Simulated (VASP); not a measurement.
**BaY2NiO5: single point with PBE+U**

System: BaY2NiO5.

```
Y Ba Ni O
1.0
     5.88908    0.41924   -0.28208
    -0.29039    4.11059    0.09988
     0.79028    0.56799    5.45270
Y Ba Ni O
2 1 1 5
Direct
  0.61238 0.50504 0.12511
  0.43090 0.12004 0.63383
  0.14739 0.94655 0.17978
  0.74624 0.61485 0.63072
  0.72034 0.97672 0.30742
  0.08005 0.71020 0.62935
  0.98508 0.02799 0.76669
  0.25792 0.59552 0.83556
  0.94334 0.25865 0.50940
```

```json
{"Program": "VASP 6.6.1", "Task": "single point", "Functional": "PBE", "Potentials or basis": "VASP PAW PBE potentials, release 64 (Y_sv, Ba_sv, Ni, O)", "Cutoff": "520 eV", "k mesh": "3 × 5 × 4, shifted", "Occupations": "fermi-dirac, width 0.1 eV", "Spin": "no spin polarisation", "Hubbard terms": "Ni d U = 5.31 eV", "Dipole correction": "no", "k mesh for the DOS": "5 × 8 × 6", "Occupations for the DOS": "tetrahedron", "Further INCAR settings": "ALGO = Normal; EDIFF = 1e-07; NBANDS = 46"}
```

```
Valence electrons inside the program's atomic spheres : Y 9.53, 9.54; Ba 8.19; Ni 9.44; O 4.93, 4.80, 4.79, 4.88, 4.84
```

Levels at points of the mesh, in eV from the Fermi level:
| k point | band 32 | band 33 | band 34 | band 35 | band 36 | band 37 | band 38 | band 39 | band 40 | band 41 |
| --- | --- | --- | --- | --- | --- | --- | --- | --- | --- | --- |
| (0.00, 0.00, 0.00) | -1.86 | -1.68 | -1.20 | -0.91 | -0.27 | 0.14 | 0.25 | 0.57 | 0.75 | 1.71 |
| (0.00, 0.50, 0.00) | -1.73 | -1.45 | -1.06 | -0.85 | -0.13 | 0.14 | 0.25 | 0.51 | 0.70 | 1.44 |
| (0.00, 0.00, 0.50) | -1.88 | -1.65 | -1.12 | -0.90 | -0.61 | 0.01 | 0.17 | 0.91 | 1.24 | 1.41 |
| (0.00, 0.50, 0.50) | -1.67 | -1.66 | -1.15 | -0.33 | -0.08 | 0.19 | 0.43 | 0.73 | 0.89 | 1.25 |

Eigenvalues of the final occupation matrices:
| site | spin | trace | eigenvalues |
| --- | --- | --- | --- |
| site 4 d | 1 | 4.37 | 0.80 0.85 0.88 0.89 0.94 |
| site 4 d | 2 | 4.37 | 0.80 0.85 0.88 0.89 0.94 |

It took 26 min on 1 thread of Intel Xeon 8259CL, with other jobs on the host, peak memory 0.78 GiB.

Caveat: spin-orbit coupling is left out, which moves the levels of the heavy elements; the run has no spin polarisation; U without spin polarisation on a metal has little footing. Spin polarisation is off, so any magnetic state and its effect on volume and gap are missing.
